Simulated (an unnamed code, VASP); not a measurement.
## One calculation of LiCaF3, two programs

Contents of INCAR:

```
SYSTEM = LiCaF3
  PREC = Accurate
  ENCUT = 600
  EDIFF = 1E-7
  ISMEAR = 0
  SIGMA = 0.1
  LREAL = .FALSE.
  LASPH = .TRUE.
  NELM = 100
  ALGO = Normal
  ISIF = 3
  LWAVE = .FALSE.
  LCHARG = .FALSE.
  GGA = PE
  IBRION = 2
  NSW = 90
  EDIFFG = -0.04
```

File KPOINTS:

```
regular mesh
0
G
  4 4 4
  0 0 0
```

Contents of POSCAR:

```
LiCaF3
1.0
    5.5056886100      0.0000000000      0.0000000000
    0.0000000000      5.5056886100      0.0000000000
    0.0000000000      0.0000000000      3.8931097500
Li Ca F
2 2 6
Direct
    0.5000000000      0.5000000000      0.0000000000
    0.0000000000      0.0000000000      0.0000000000
    0.0000000000      0.5000000000      0.5000000000
    0.5000000000      0.0000000000      0.5000000000
    0.7752275100      0.2752275100      0.0000000000
    0.7247724900      0.7752275100      0.0000000000
    0.5000000000      0.5000000000      0.5000000000
    0.2247724900      0.7247724900      0.0000000000
    0.2752275100      0.2247724900      0.0000000000
    0.0000000000      0.0000000000      0.5000000000
```

Input for the unnamed code:

```yaml
crystal:
  lattice:
    - [5.50568861, 0.0, 0.0]
    - [0.0, 5.50568861, 0.0]
    - [0.0, 0.0, 3.89310975]
  atoms:
    - { symbol: Li, position: [0.5, 0.5, 0.0] }
    - { symbol: Li, position: [0.0, 0.0, 0.0] }
    - { symbol: Ca, position: [0.0, 0.5, 0.5] }
    - { symbol: Ca, position: [0.5, 0.0, 0.5] }
    - { symbol: F, position: [0.77522751, 0.27522751, 0.0] }
    - { symbol: F, position: [0.72477249, 0.77522751, 0.0] }
    - { symbol: F, position: [0.5, 0.5, 0.5] }
    - { symbol: F, position: [0.22477249, 0.72477249, 0.0] }
    - { symbol: F, position: [0.27522751, 0.22477249, 0.0] }
    - { symbol: F, position: [0.0, 0.0, 0.5] }
basis:
  ecutwfc: 420
kpoints:
  mp_grid: { grid: [4, 4, 4] }
hamiltonian:
  xc: pbe
scf:
  occupations: { method: gaussian, width: 0.1 }
  lower_state_search: "off"
output:
  forces: true
  stress: true
  eigenvalues: true
relax:
  adjacent_minimum: "off"
  f_tol: 0.04
  max_steps: 70
  cell: { stress_tol: 0.4 }
```

Alike in both runs: task relaxation of cell and atoms; functional PBE; k mesh 4 × 4 × 4; occupations gaussian, width 0.1 eV; no spin polarisation.

|  | VASP | unnamed code |
| --- | --- | --- |
| version | VASP 6.6.1 | unnamed code |
| potentials or method | VASP PAW PBE potentials, release 64 (Li_sv, Ca_sv, F) | scalar-relativistic, plane waves, PAW |
| plane-wave cutoff (eV) | 600 | 420 |
| valence electrons in the cell | 68 | 68 |

```csv
,VASP,unnamed code,unnamed code less VASP
"gap on the k mesh at the Fermi level, each at its own relaxed structure (eV)",6.79,6.78,-0.010
relaxed volume (Å³/atom),11.01,11.10,+0.091
relaxed length of the cell vector where the two differ most in proportion (Å),5.373,5.401,+0.0282
```

Noted on VASP's run: the cutoff is under 1.25 times that of the potentials, so the pressure is a little rough.

Time and hardware:

- unnamed code: 76 s of wall time on 1 thread of an Intel Xeon at 2.5 GHz (Skylake/Cascade Lake), started by `dft run input.yaml --threads 1 --pin off --max-ram 2560MiB --backend cpu --events-out ev --progress --plain --runs-dir out`.

Each time is that of a single run on a host shared with other jobs, which can slow it. The unnamed code's time covers its whole relaxation, of 6 steps. The unnamed code was a development build. These times show the scale of the cost.
